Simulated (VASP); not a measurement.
# HfH5 (Cmmm) in VASP: further runs, part 3 of 3

VASP 6.6.1. The steps go on from the part before.

## 6. Relaxation of cell and atoms, PBE

The input, INCAR:

```
SYSTEM = HfH5
PREC = Accurate ; ENCUT = 600
EDIFF = 1E-6 ; ISMEAR = 0
SIGMA = 0.1 ; LREAL = .FALSE.
LASPH = .TRUE. ; NELM = 60
ALGO = Normal ; ISIF = 3
LWAVE = .FALSE. ; LCHARG = .FALSE.
GGA = PE ; IBRION = 2
NSW = 100 ; EDIFFG = -0.01
```

The input, KPOINTS:

```
Automatic mesh
0
G
  12 12 12
  0 0 0
```

The input, POSCAR:

```
HfH5
1.0
    1.6477044636     -3.4520871289      0.0000000000
    1.6477044636      3.4520871289      0.0000000000
    0.0000000000      0.0000000000      3.2601561823
Hf H
1 5
Direct
    0.5000000000      0.5000000000      0.0000000000
    0.1858240890      0.8141759110      0.0000000000
    0.3427685021      0.6572314979      0.5000000000
    0.6572314979      0.3427685021      0.5000000000
    0.0000000000      0.0000000000      0.5000000000
    0.8141759110      0.1858240890      0.0000000000
```

Potentials or basis: VASP PAW PBE potentials, release 64 (Hf_pv, H).

Launch:

```bash
> cat potpaw_PBE.64/Hf_pv/POTCAR potpaw_PBE.64/H/POTCAR > POTCAR
> mpirun -np 1 vasp_std > vasp.out
```

OUTCAR:

```text
SYSTEM = HfH5
   PREC = Accurate
   ENCUT = 600
   EDIFF = 1E-6
   ISMEAR = 0
   LREAL = .FALSE.
   LASPH = .TRUE.
   NELM = 60
   ISIF = 3
   GGA = PE
   IBRION = 2
   NSW = 100
   EDIFFG = -0.01

 ion  position               nearest neighbor table
   1  0.500  0.500  0.000-   3 1.96   4 1.96   3 1.96   4 1.96   2 2.09   6 2.09   2 2.09   6 2.09
                             2 2.17   6 2.17   5 2.32   5 2.32   5 2.32   5 2.32
   2  0.186  0.814  0.000-   1 2.09   1 2.09   1 2.17
   3  0.343  0.657  0.500-   1 1.96   1 1.96
   4  0.657  0.343  0.500-   1 1.96   1 1.96
   5  0.000  0.000  0.500-   1 2.32   1 2.32   1 2.32   1 2.32
   6  0.814  0.186  0.000-   1 2.09   1 2.09   1 2.17

  LATTYP: Found a base centered orthorhombic cell.
 ALAT       =     3.2954089272
 B/A-ratio  =     2.0950887766
 C/A-ratio  =     0.9893024673

  Lattice vectors:

 A1 = (   1.6477044636,  -3.4520871289,   0.0000000000)
 A2 = (   1.6477044636,   3.4520871289,   0.0000000000)
 A3 = (   0.0000000000,   0.0000000000,   3.2601561823)

Analysis of symmetry for initial positions (statically):
=====================================================================
 Subroutine PRICEL returns:
 Original cell was already a primitive cell.

 Routine SETGRP: Setting up the symmetry group for a
[... 416 lines left out ...]

 number of electron      15.0000000 magnetization

 Free energy of the ion-electron system (eV)
  ---------------------------------------------------
  ext. energy  EPLUGINS =         0.00000000
  ---------------------------------------------------
  free energy    TOTEN  =       -26.69259092 eV

  energy without entropy =      -26.69056011  energy(sigma->0) =      -26.69157551

 E-fermi :   3.0234     XC(G=0): -11.0418

 val. band max:        2.9662508831   @ k =   0.2500   0.1667   0.0833
 cond. band min:       3.0282104741   @ k =  -0.1667   0.1667   0.0833
 fundamental gap:      0.0619595910
 Fermi energy:         3.0234212934

 k-point     1 :       0.0000    0.0000    0.0000
  band No.  band energies     occupation
      1     -27.2684      2.00000
      2     -27.1574      2.00000
      3     -27.0161      2.00000
      4      -7.8469      2.00000
      5      -1.5726      2.00000
      6       0.6597      2.00000
      7       3.5626      0.00000
      8       4.2151      0.00000
      9       4.8095      0.00000
     10       6.8713      0.00000
     11       7.9560      0.00000
[... 309 lines left out ...]
 k-point    24 :      -0.4167    0.1667    0.0000
  band No.  band energies     occupation
      1     -27.3754      2.00000
      2     -27.3130      2.00000
      3     -26.9957      2.00000
      4      -5.6605      2.00000
      5      -1.9895      2.00000
      6      -1.2511      2.00000
      7       2.4478      2.00000
      8       4.7837      0.00000
      9       5.6511      0.00000
     10       6.5518      0.00000
     11       6.9105      0.00000

 [... further k-points ...]

------------------------ aborting loop because EDIFF is reached ----------------------------------------

  FORCE on cell =-STRESS in cart. coord.  units (eV):
  Direction    XX          YY          ZZ          XY          YZ          ZX
  --------------------------------------------------------------------------------------
  -------------------------------------------------------------------------------------
  Total       -0.0020456      0.0097842     -0.0046353     -0.0000000      0.0000000      0.0000000
  in kB       -0.0890683      0.4260119     -0.2018240     -0.0000000      0.0000000      0.0000000
  external PRESSURE =       0.0450398 kB  Pullay stress =       0.0000000 kB
[... 21 lines left out ...]
  FREE ENERGIE OF THE ION-ELECTRON SYSTEM (eV)
  ---------------------------------------------------
  free  energy   TOTEN  =       -26.6925909164 eV

  energy  without entropy=      -26.6905601100  energy(sigma->0) =      -26.69157551

 reached required accuracy - stopping structural energy minimisation
```

OSZICAR:

```text
N       E                     dE             d eps       ncg     rms          rms(c)
DAV:   1     0.190261842947E+02    0.19026E+02   -0.85787E+03  6638   0.135E+03
DAV:   2    -0.267639287874E+02   -0.45790E+02   -0.43119E+02  8108   0.222E+02
DAV:   3    -0.283026224951E+02   -0.15387E+01   -0.15145E+01  8631   0.316E+01
[... 46 lines left out ...]
       N       E                     dE             d eps       ncg     rms          rms(c)
DAV:   1    -0.266926260873E+02   -0.80845E-04   -0.29411E-03  6765   0.518E-01    0.102E-01
DAV:   2    -0.266926011890E+02    0.24898E-04   -0.65099E-05  8182   0.802E-02    0.356E-02
DAV:   3    -0.266925915302E+02    0.96588E-05   -0.18247E-05  7891   0.372E-02    0.154E-02
DAV:   4    -0.266925909164E+02    0.61385E-06   -0.19330E-06  5920   0.133E-02
   7 F= -.26692591E+02 E0= -.26691576E+02  d E =-.465237E-04
```

It took 3.3 min on 1 thread of Intel Xeon 6975P-C (Granite Rapids), shared host; peak memory 0.33 GiB.

Results:

```
Free energy                           : -26.6926 eV
Relaxed volume                        : 6.13 Å³/atom
Relaxed cell                          : a = 3.794 Å, b = 3.794 Å, c = 3.276 Å, α = 90.00°, β = 90.00°, γ = 128.73°
Space group after relaxing (to 0.1 Å) : Cmmm (No. 65)
Energy gained by relaxing             : 0.6 meV/atom
Ionic steps                           : 7
Pressure after relaxing               : 0.0 GPa
Largest force after relaxing          : 0.009 eV/Å
Band gap on the k mesh                : zero (an odd number of electrons rules out a gap without spin polarisation)
```

Forces in eV/Å, atoms in the order of the input:
```
Hf   0.000  0.000  0.000
H    0.000  0.001  0.000
H    0.000  0.009  0.000
H    0.000 -0.009  0.000
H    0.000  0.000  0.000
H    0.000 -0.001  0.000
```

Step by step:
```csv
step,energy change (eV),largest force (eV/Å),pressure (GPa),volume (Å³)
1,0.0000,0.0450,-0.51,37.09
2,-0.0025,0.0286,-0.37,36.98
3,-0.0035,0.0105,-0.17,36.86
4,-0.0035,0.0097,-0.15,36.86
5,-0.0036,0.0134,0.00,36.81
6,-0.0036,0.0162,0.13,36.77
7,-0.0037,0.0089,0.00,36.80
```

Final structure:
```cif
data_structure
_symmetry_space_group_name_H-M 'P 1'
_symmetry_Int_Tables_number 1
_cell_length_a 3.7943
_cell_length_b 3.7943
_cell_length_c 3.2764
_cell_angle_alpha 90.000
_cell_angle_beta 90.000
_cell_angle_gamma 128.727
_cell_volume 36.80
loop_
_atom_site_label
_atom_site_type_symbol
_atom_site_fract_x
_atom_site_fract_y
_atom_site_fract_z
_atom_site_occupancy
Hf1 Hf 0.50000 0.50000 0.00000 1
H1 H 0.18606 0.81394 0.00000 1
H2 H 0.34169 0.65831 0.50000 1
H3 H 0.65831 0.34169 0.50000 1
H4 H 0.00000 0.00000 0.50000 1
H5 H 0.81394 0.18606 0.00000 1
```

Caveat: spin-orbit coupling is left out, which moves the levels of the heavy elements; an odd number of electrons without spin polarisation forces a metal; a magnetic or distorted state may lie lower.

## 7. Overview

```tsv
task	cell	k mesh	cutoff (eV)	gap on the mesh (eV)	pressure (GPa)	relaxed volume (Å³/atom)	largest force (eV/Å)
single point	a = 3.809, b = 3.809, c = 3.269 Å, angles 90.0, 90.0, 128.6°, 6 atoms, atomic positions A	6 × 6 × 6	520	none	-0.7	-	0.01
single point	a = 3.825, b = 3.825, c = 3.260 Å, angles 90.0, 90.0, 129.0°, 6 atoms, atomic positions B	6 × 6 × 6	520	none	-0.7	-	-
relaxation of cell and atoms	relaxed from a = 3.809, b = 3.809, c = 3.269 Å, angles 90.0, 90.0, 128.6°, 6 atoms, atomic positions A	6 × 6 × 6	600	none	-0.1	6.16	-
single point	a = 3.801, b = 3.801, c = 3.279 Å, angles 90.0, 90.0, 128.7°, 6 atoms, atomic positions C	12 × 12 × 12	520	none	-0.7	-	0.01
relaxation of cell and atoms	relaxed from a = 3.825, b = 3.825, c = 3.260 Å, angles 90.0, 90.0, 129.0°, 6 atoms, atomic positions B	12 × 12 × 12	600	none	0.0	6.13	0.01
```

Alike in all rows: level PBE; potentials or basis VASP PAW PBE potentials, release 64 (Hf_pv, H); no spin polarisation; smearing gaussian 0.1 eV.

Caveats: spin-orbit coupling is left out, which moves the levels of the heavy elements; an odd number of electrons without spin polarisation forces a metal; a magnetic or distorted state may lie lower.

Absolute energies hang on the potentials; compare differences alone.

The gap in the log of VASP goes by the Fermi energy; the results here count the filled bands.